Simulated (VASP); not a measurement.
## Si2P3: single point with PBE

Si2P3:

```
CELL_PARAMETERS angstrom
1.75890 1.01550 7.14546
-1.75890 1.01550 7.14546
0.00000 -2.03100 7.14546
ATOMIC_POSITIONS crystal
Si 0.40213 0.40213 0.40213
Si 0.59787 0.59787 0.59787
P 0.79404 0.79404 0.79404
P 0.20596 0.20596 0.20596
P 0.00000 0.00000 0.00000
```

| Property | Result |
| --- | --- |
| Program | VASP 6.6.1 |
| Task | single point |
| Functional | PBE |
| Potentials or basis | VASP PAW PBE potentials, release 64 (Si, P) |
| Cutoff | 500 eV |
| k mesh | 5 × 5 × 5 |
| Occupations | gaussian, width 0.2 eV |
| Spin | no spin polarisation |

The pressure is -0.1 GPa. The largest force is 0.048 eV/Å. The band gap on the k mesh is zero (an odd number of electrons rules out a gap without spin polarisation).

Forces on the atoms (eV/Å):
```
Si   0.000  0.000 -0.048
Si   0.000  0.000  0.048
P    0.000  0.000  0.033
P    0.000  0.000 -0.033
P    0.000  0.000  0.000
```

Levels at points of the mesh, in eV from the Fermi level:
```csv
k point,band 7,band 8,band 9,band 10,band 11,band 12,band 13,band 14,band 15,band 16
"(0.00, 0.00, 0.00)",-1.39,-0.97,-0.97,-0.40,-0.40,1.62,1.62,1.79,2.42,3.03
```

Wall time 3.8 min on 1 thread of Intel(R) Xeon(R) Processor (Emerald Rapids), on a shared host, peak memory 0.38 GiB.

Caveat: the k points lie up to 0.42 Å⁻¹ apart, too coarse for converged energies and pressures of a metal; an odd number of electrons without spin polarisation forces a metal; a magnetic or distorted state may lie lower.
